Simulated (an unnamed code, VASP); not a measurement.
**Te3Ru: VASP beside the unnamed code**

INCAR

```
SYSTEM = Te3Ru
PREC = Accurate ; ENCUT = 600
EDIFF = 1E-6 ; ISMEAR = 0
SIGMA = 0.1 ; LREAL = .False.
LASPH = .True. ; NELM = 100
ALGO = Normal ; ISIF = 3
LWAVE = .False. ; LCHARG = .False.
GGA = PE ; IBRION = 2
NSW = 90 ; EDIFFG = -0.04
```

Contents of KPOINTS:

```
regular mesh
0
Gamma
  6 6 2
  0 0 0
```

File POSCAR:

```
Te3Ru
1.0
    3.1506870904      0.0000000000      0.0000000000
    0.0000000000      3.1506870904      0.0000000000
    0.0000000000      0.0000000000     10.7729515465
Te Ru
3 1
Direct
    0.5000000000      0.5000000000      0.2662141819
    0.5000000000      0.5000000000      0.7337858181
    0.0000000000      0.0000000000      0.0000000000
    0.5000000000      0.5000000000      0.5000000000
```

Input for the unnamed code:

```yaml
crystal:
  lattice:
    - [3.1506870904, 0.0, 0.0]
    - [0.0, 3.1506870904, 0.0]
    - [0.0, 0.0, 10.7729515465]
  atoms:
    - { symbol: Te, position: [0.5, 0.5, 0.2662141819] }
    - { symbol: Te, position: [0.5, 0.5, 0.7337858181] }
    - { symbol: Te, position: [0.0, 0.0, 0.0] }
    - { symbol: Ru, position: [0.5, 0.5, 0.5] }
basis:
  ecutwfc: 420
kpoints:
  mp_grid: { grid: [6, 6, 2] }
hamiltonian:
  xc: pbe
scf:
  occupations: { method: gaussian, width: 0.1 }
  lower_state_search: "off"
output:
  forces: true
  stress: true
  eigenvalues: true
relax:
  adjacent_minimum: "off"
  f_tol: 0.04
  max_steps: 70
  cell: { stress_tol: 0.4 }
```

Alike in both runs: task relaxation of cell and atoms; functional PBE; k mesh 6 × 6 × 2; occupations gaussian, width 0.1 eV; no spin polarisation.

```csv
,VASP,unnamed code
version,VASP 6.6.1,unnamed code
potentials or method,"VASP PAW PBE potentials, release 64 (Te, Ru_pv), cutoff 600 eV","scalar-relativistic, plane waves, PAW"
valence electrons in the cell,32,64
```

The unnamed code gave:

```
gap on the k mesh at the Fermi level, each at its own relaxed structure (eV)  : none
relaxed volume (Å³/atom)                                                      : 29.74
relaxed length of the cell vector where the two differ most in proportion (Å) : 13.127
```

Question: What did VASP give for the same quantities?

Answer: gap on the k mesh at the Fermi level, each at its own relaxed structure (eV): none; relaxed volume (Å³/atom): 31.45; relaxed length of the cell vector where the two differ most in proportion (Å): 13.889.

A gap of «none» marks a metal or a gap that the smearing closes. One of these differences is far larger than is usual between the two programs; its cause wasn't traced. VASP's potentials hold 32 valence electrons a cell and the unnamed code's 64, so a difference there can come from the potentials and not from the codes.

Neither program's run includes spin-orbit coupling. Noted on VASP's run: the volume moved by over 15 %.

How long it took:

- unnamed code: 62 s of wall time on 1 thread of an Intel Xeon Platinum 8488C (Sapphire Rapids), started by `dft run input.yaml --threads 1 --pin off --max-ram 2560MiB --backend cpu --events-out ev --progress --plain --runs-dir out`.

Each time is that of a single run on a host shared with other jobs, which can slow it. The unnamed code's time covers its whole relaxation, of 11 steps. The unnamed code was a development build. These times show the scale of the cost.
